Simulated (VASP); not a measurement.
# Al6N in VASP: a series of runs

Al6N is run at these levels: PBE; tasks: single point.

Everything below comes from runs of VASP 6.6.1. Logs are shortened: lines on timing, memory, paths and dates and some standing lists are left out, and cuts for length are marked.

## (1) The cell of the first run

The cell holds a slab with vacuum, 14 atoms: a = 5.714 Å, b = 5.714 Å, c = 22.175 Å, α = 90.00°, β = 90.00°, γ = 90.00°.

## (2) Single point, PBE

INCAR reads:

```
SYSTEM = Al6N
PREC     = Accurate       ! precision mode
ENCUT    = 520            ! plane-wave cutoff, eV
EDIFF    = 1E-6           ! SCF threshold, eV
ISMEAR   = 0              ! smearing method
SIGMA    = 0.1            ! smearing width, eV
LREAL    = .FALSE.        ! projectors in reciprocal space
LASPH    = .TRUE.         ! aspherical terms in the spheres
NELM     = 80             ! most SCF steps
ALGO     = Normal         ! electronic algorithm
ISIF     = 2              ! what is computed and relaxed
LWAVE    = .FALSE.        ! write WAVECAR
LCHARG   = .FALSE.        ! write CHGCAR
LDIPOL   = .TRUE.       
IDIPOL   = 3            
DIPOL    = 0.5 0.5 0.311
GGA      = PE             ! functional
NBANDS   = 36             ! bands
```

KPOINTS reads:

```
Automatic mesh
0
G
  5 5 1
  0 0 0
```

POSCAR reads:

```
Al6N
1.0
    5.7143028096      0.0000000000      0.0000000000
    0.0000000000      5.7143028096      0.0000000000
    0.0000000000      0.0000000000     22.1750227687
Al N
12 2
Direct
    0.2500000000      0.2500000000      0.1803831293
    0.2500000000      0.7500000000      0.1803831293
    0.7500000000      0.2500000000      0.1803831293
    0.7500000000      0.7500000000      0.1803831293
    0.0000000000      0.0000000000      0.2744094920
    0.0000000000      0.5000000000      0.2744094920
    0.5000000000      0.0000000000      0.2744094920
    0.5000000000      0.5000000000      0.2744094920
    0.2500000000      0.2500000000      0.3686590473
    0.2500000000      0.7500000000      0.3686590473
    0.7500000000      0.2500000000      0.3686590473
    0.7500000000      0.7500000000      0.3686590473
    0.4125002618      0.5000000000      0.5310038637
    0.5874997382      0.5000000000      0.5310038637
```

Potentials or basis: VASP PAW PBE potentials, release 64 (Al, N).

The run is started by

```sh
cat potpaw_PBE.64/Al/POTCAR potpaw_PBE.64/N/POTCAR > POTCAR
mpirun -np 1 vasp_std > vasp.out
```

OUTCAR:

```text
SYSTEM = Al6N
   PREC = Accurate
   ENCUT = 520
   EDIFF = 1E-6
   ISMEAR = 0
   LREAL = .FALSE.
   LASPH = .TRUE.
   NELM = 80
   ISIF = 2
   GGA = PE

 ion  position               nearest neighbor table
   1  0.250  0.250  0.180-   2 2.86   3 2.86   2 2.86   3 2.86   7 2.90   8 2.90   5 2.90   6 2.90

   2  0.250  0.750  0.180-   1 2.86   4 2.86   1 2.86   4 2.86   7 2.90   8 2.90   5 2.90   6 2.90

   3  0.750  0.250  0.180-   1 2.86   4 2.86   4 2.86   1 2.86   7 2.90   8 2.90   5 2.90   6 2.90
[... 15 lines left out ...]
  11  0.750  0.250  0.369-   9 2.86  12 2.86  12 2.86   9 2.86   5 2.91   6 2.91   7 2.91   8 2.91

  12  0.750  0.750  0.369-  10 2.86  11 2.86  11 2.86  10 2.86   5 2.91   6 2.91   7 2.91   8 2.91

  13  0.413  0.500  0.531-  14 1.00
  14  0.587  0.500  0.531-  13 1.00

  LATTYP: Found a simple tetragonal cell.
 ALAT       =     5.7143028096
 C/A-ratio  =     3.8806173750

  Lattice vectors:

 A1 = (   5.7143028096,   0.0000000000,   0.0000000000)
 A2 = (   0.0000000000,   5.7143028096,   0.0000000000)
 A3 = (   0.0000000000,   0.0000000000,  22.1750227687)

Analysis of symmetry for initial positions (statically):
=====================================================================
 Subroutine PRICEL returns:
 Original cell was already a primitive cell.

 Routine SETGRP: Setting up the symmetry group for a
 simple tetragonal supercell.

 Subroutine GETGRP returns: Found  4 space group operations
 (whereof  4 operations were pure point group operations)
 out of a pool of 16 trial point group operations.

The static configuration has the point symmetry C_2v.

Analysis of symmetry for dynamics (positions and initial velocities):
=====================================================================
 Subroutine PRICEL returns:
 Original cell was already a primitive cell.

 Routine SETGRP: Setting up the symmetry group for a
 simple tetragonal supercell.

 Subroutine GETGRP returns: Found  4 space group operations
 (whereof  4 operations were pure point group operations)
 out of a pool of 16 trial point group operations.

The dynamic configuration has the point symmetry C_2v.

 Subroutine INISYM returns: Found  4 space group operations
 (whereof  4 operations are pure point group operations),
 and found     1 'primitive' translations

----------------------------------------------------------------------------------------

                                     Primitive cell

  volume of cell :     724.0867

  direct lattice vectors                    reciprocal lattice vectors
     5.714302810  0.000000000  0.000000000     0.174999476  0.000000000  0.000000000
     0.000000000  5.714302810  0.000000000     0.000000000  0.174999476  0.000000000
     0.000000000  0.000000000 22.175022769     0.000000000  0.000000000  0.045095782

  length of vectors
     5.714302810  5.714302810 22.175022769     0.174999476  0.174999476  0.045095782

  position of ions in fractional coordinates (direct lattice)
     0.250000000  0.250000000  0.180383129
     0.250000000  0.750000000  0.180383129
     0.750000000  0.250000000  0.180383129
     0.750000000  0.750000000  0.180383129
     0.000000000  0.000000000  0.274409492
     0.000000000  0.500000000  0.274409492
     0.500000000  0.000000000  0.274409492
     0.500000000  0.500000000  0.274409492
     0.250000000  0.250000000  0.368659047
     0.250000000  0.750000000  0.368659047
     0.750000000  0.250000000  0.368659047
     0.750000000  0.750000000  0.368659047
     0.412500262  0.500000000  0.531003864
     0.587499738  0.500000000  0.531003864

  ion indices of the primitive-cell ions
   primitive index   ion index
                 1           1
                 2           2
                 3           3
                 4           4
                 5           5
                 6           6
                 7           7
                 8           8
                 9           9
                10          10
                11          11
                12          12
                13          13
                14          14

----------------------------------------------------------------------------------------

 KPOINTS: Automatic mesh

Automatic generation of k-mesh.
 Grid dimensions read from file:
 generate k-points for:    5    5    1

 Generating k-lattice:

  Cartesian coordinates                     Fractional coordinates (reciprocal lattice)
     0.034999895  0.000000000  0.000000000     0.200000000  0.000000000  0.000000000
     0.000000000  0.034999895  0.000000000     0.000000000  0.200000000  0.000000000
     0.000000000  0.000000000  0.045095782     0.000000000  0.000000000  1.000000000

  Length of vectors
     0.034999895  0.034999895  0.045095782

  Shift w.r.t. Gamma in fractional coordinates (k-lattice)
     0.000000000  0.000000000  0.000000000

 Subroutine IBZKPT returns following result:
 ===========================================

 Found      9 irreducible k-points:

 Following reciprocal coordinates:
            Coordinates               Weight
  0.000000  0.000000  0.000000      1.000000
  0.200000  0.000000  0.000000      2.000000
  0.000000  0.200000  0.000000      2.000000
  0.400000  0.000000  0.000000      2.000000
  0.000000  0.400000  0.000000      2.000000
  0.200000  0.200000  0.000000      4.000000
  0.400000  0.200000  0.000000      4.000000
 -0.200000  0.400000  0.000000      4.000000
  0.400000  0.400000  0.000000      4.000000
   k-points           NKPTS =      9   k-points in BZ     NKDIM =      9   number of bands    NBANDS=     36
   number of dos      NEDOS =    301   number of ions     NIONS =     14
   total plane-waves  NPLWV = 296352
   dimension x,y,z NGX =    42 NGY =   42 NGZ =  168
   dimension x,y,z NGXF=    84 NGYF=   84 NGZF=  336
   ions per type =              12   2
   NGX,Y,Z   is equivalent  to a cutoff of  12.22, 12.22, 12.59 a.u.
   NGXF,Y,Z  is equivalent  to a cutoff of  24.44, 24.44, 25.19 a.u.
 SYSTEM =  Al6N
   PREC   = accura    normal or accurate (medium, high low for compatibility)
   ISTART =      0    job   : 0-new  1-cont  2-samecut
   ICHARG =      2    charge: 1-file 2-atom 10-const
   ISPIN  =      1    spin polarized calculation?
   LNONCOLLINEAR =      F non collinear calculations
   LSORBIT =      F    spin-orbit coupling
   LASPH  =      T    aspherical Exc in radial PAW
   ENCUT  =  520.0 eV  38.22 Ry    6.18 a.u.  10.62 10.62 41.23*2*pi/ulx,y,z
   NELM   =     80;   NELMIN=  2; NELMDL= -5     # of ELM steps
   EDIFF  = 0.1E-05   stopping-criterion for ELM
   LREAL  =      F    real-space projection
   EDIFFG = 0.1E-04   stopping-criterion for IOM
   NSW    =      0    number of steps for IOM
   IBRION =     -1    ionic relax: 0-MD 1-quasi-New 2-CG
   NFREE  =      0    steps in history (QN), initial steepest desc. (CG)
   ISIF   =      2    stress and relaxation
   ISYM   =      2    0-nonsym 1-usesym 2-fastsym
   POTIM  = 0.5000    time-step for ionic-motion
   TEBEG  =    0.0;   TEEND  =   0.0 temperature during run
   PSTRESS=    0.0 pullay stress
   NELECT =      46.0000    total number of electrons
   NUPDOWN=      -1.0000    fix difference up-down
   EMIN   =  10.00;   EMAX   =-10.00  energy-range for DOS
   EFERMI =   0.00;   METHOD = LEGACY
   ISMEAR =     0;   SIGMA  =   0.10  broadening in eV -4-tet -1-fermi 0-gaus
   EFERMI_NEDOS =   21; number of points for ismear=-14 and -15
   IALGO  =     38    algorithm
   IMIX   =      4    mixing-type and parameters
     AMIX     =   0.40;   BMIX     =  1.00
     AMIX_MAG =   1.60;   BMIX_MAG =  1.00
  volume/ion in A,a.u.               =      51.72       349.03
  Fermi-wavevector in a.u.,A,eV,Ry     =   0.653227  1.234419  5.805675  0.426705
  Thomas-Fermi vector in A             =   1.723399
   LORBIT       =      0    0 simple, 1 ext, 2 COOP (PROOUT), +10 PAW based schemes
   GGA     = PE    functional components
   LHFCALC =     F    Hartree Fock is set to
   AEXX    =    0.0000 exact exchange contribution
   IVDW    =     0    specifies the selected vdW correction
   LEPSILON=     F    determine dielectric tensor
   LRPA    =     F    only Hartree local field effects (RPA)
 non-spin polarized calculation
 Gauss-broadening in eV      SIGMA  =   0.10
  energy-cutoff  :      520.00
  volume of cell :      724.09
 maximum number of plane-waves:     19529
   NGX = 21   NGY = 21   NGZ = 83

 dipolmoment           0.000000      0.000000      0.000048 electrons x Angstroem

 number of electron      46.0000000 magnetization

 dipolmoment           0.000000      0.000000     -0.015871 electrons x Angstroem

 Free energy of the ion-electron system (eV)
  ---------------------------------------------------
  ext. energy  EPLUGINS =         0.00000000
  ---------------------------------------------------
  free energy    TOTEN  =       -56.60130126 eV

  energy without entropy =      -56.58244557  energy(sigma->0) =      -56.59187341

 E-fermi :  -0.8236     XC(G=0):  -4.1383

 val. band max:       -0.8981521061   @ k =   0.4000   0.0000   0.0000
 cond. band min:      -0.7971525163   @ k =   0.0000   0.0000   0.0000
 fundamental gap:      0.1009995899
 Fermi energy:        -0.8236167887

 k-point     1 :       0.0000    0.0000    0.0000
  band No.  band energies     occupation
      1     -26.3217      2.00000
      2     -10.8716      2.00000
      3      -9.0471      2.00000
      4      -8.9670      2.00000
      5      -8.9269      2.00000
      6      -8.7482      2.00000
[... 331 lines left out ...]
     34       2.2439      0.00000
     35       2.5666      0.00000
 [bands above 35 left out]

------------------------ aborting loop because EDIFF is reached ----------------------------------------

 vacuum level on the upper side and lower side of the slab       (xc-potential included)        -0.078         0.034

  FORCE on cell =-STRESS in cart. coord.  units (eV):
  Direction    XX          YY          ZZ          XY          YZ          ZX
  --------------------------------------------------------------------------------------
  -------------------------------------------------------------------------------------
  Total       18.5595010     -7.7371660     -0.1396836      0.0000000      0.0000000      0.0000000
  in kB       41.0663688    -17.1199276     -0.3090762      0.0000000      0.0000000      0.0000000
  external PRESSURE =       7.8791217 kB  Pullay stress =       0.0000000 kB

 VOLUME and BASIS-vectors are now :
 -----------------------------------------------------------------------------
  energy-cutoff  :      520.00
  volume of cell :      724.09
      direct lattice vectors                 reciprocal lattice vectors
     5.714302810  0.000000000  0.000000000     0.174999476  0.000000000  0.000000000
     0.000000000  5.714302810  0.000000000     0.000000000  0.174999476  0.000000000
     0.000000000  0.000000000 22.175022769     0.000000000  0.000000000  0.045095782

 POSITION                                       TOTAL-FORCE (eV/Angst)
 -----------------------------------------------------------------------------------
      1.42858      1.42858      4.00000        -0.000672     -0.001660      0.018363
      1.42858      4.28573      4.00000        -0.000672      0.001660      0.018363
      4.28573      1.42858      4.00000         0.000672     -0.001660      0.018363
      4.28573      4.28573      4.00000         0.000672      0.001660      0.018363
      0.00000      0.00000      6.08504         0.000000     -0.000000      0.012844
      0.00000      2.85715      6.08504         0.000000     -0.000000      0.008374
      2.85715      0.00000      6.08504         0.000000     -0.000000      0.007858
      2.85715      2.85715      6.08504         0.000000     -0.000000      0.004427
      1.42858      1.42858      8.17502        -0.006978     -0.010246     -0.054438
      1.42858      4.28573      8.17502        -0.006978      0.010246     -0.054438
      4.28573      1.42858      8.17502         0.006978     -0.010246     -0.054438
      4.28573      4.28573      8.17502         0.006978      0.010246     -0.054438
      2.35715      2.85715     11.77502       -26.451361      0.000000      0.055398
      3.35715      2.85715     11.77502        26.451361     -0.000000      0.055398
 -----------------------------------------------------------------------------------
    total drift:                                0.000000      0.000000      0.000166

  FREE ENERGIE OF THE ION-ELECTRON SYSTEM (eV)
  ---------------------------------------------------
  free  energy   TOTEN  =       -56.6013012576 eV

  energy  without entropy=      -56.5824455678  energy(sigma->0) =      -56.59187341

 vacuum level on the upper side and lower side of the slab         3.593         3.684
```

Run time: 9.9 min. Hardware: 1 thread of Intel Xeon Platinum 8259CL at 2.50GHz (Skylake/Cascade Lake), shared host; peak memory 0.69 GiB.

Results:

* Free energy: -56.6013 eV
* Largest force: 26.451 eV/Å
* Band gap on the k mesh: zero (bands 23 and 24 overlap by 0.51 eV)

Forces on the atoms (eV/Å):
```
Al   -0.001  -0.002   0.018
Al   -0.001   0.002   0.018
Al    0.001  -0.002   0.018
Al    0.001   0.002   0.018
Al    0.000   0.000   0.013
Al    0.000   0.000   0.008
Al    0.000   0.000   0.008
Al    0.000   0.000   0.004
Al   -0.007  -0.010  -0.054
Al   -0.007   0.010  -0.054
Al    0.007  -0.010  -0.054
Al    0.007   0.010  -0.054
N   -26.451   0.000   0.055
N    26.451   0.000   0.055
```

Caveat: the standard files for N, O and F lose accuracy on very short bonds.

(Part 1 of 2 ends here.)

The gap in the log of VASP goes by the Fermi energy; the results here count the filled bands.